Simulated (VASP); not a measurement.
Input of a VASP 6.6.1 run:

Contents of INCAR:

```
SYSTEM = F
  PREC = Accurate
  ENCUT = 520
  EDIFF = 1E-7
  ISMEAR = -1
  SIGMA = 0.1
  LREAL = .False.
  LASPH = .True.
  NELM = 80
  ALGO = Normal
  ISIF = 2
  LWAVE = .False.
  LCHARG = .False.
  NBANDS = 14
```

Contents of KPOINTS:

```
regular mesh
0
Gamma
  14 14 14
  0 0 0
```

File POSCAR:

```
F
1.0
    0.0000000000      2.2514567126      2.2514567126
    2.2514567126      0.0000000000      2.2514567126
    2.2514567126      2.2514567126      0.0000000000
F
2
Direct
   -0.1250000000     -0.1250000000     -0.1250000000
    0.1250000000      0.1250000000      0.1250000000
```

Potentials or basis: VASP PAW LDA potentials, release 64 (F).

Run with:

```console
$ cat potpaw_LDA.64/F/POTCAR > POTCAR
$ mpirun -np 1 vasp_std > vasp.out
```

(1) What does it give for the band gap on the k mesh?

(2) What does it give for the pressure?

Results:

(1) zero (bands 7 and 8 overlap by 1.48 eV).

(2) 7.8 GPa.

Caveat: the cell stands under pressure.

Cost: the LDA single point behind this (2 atoms in its input) took 11 s of wall time on one MPI rank of AMD EPYC 9R45 (Zen 5). The host was shared, so the time is rough.
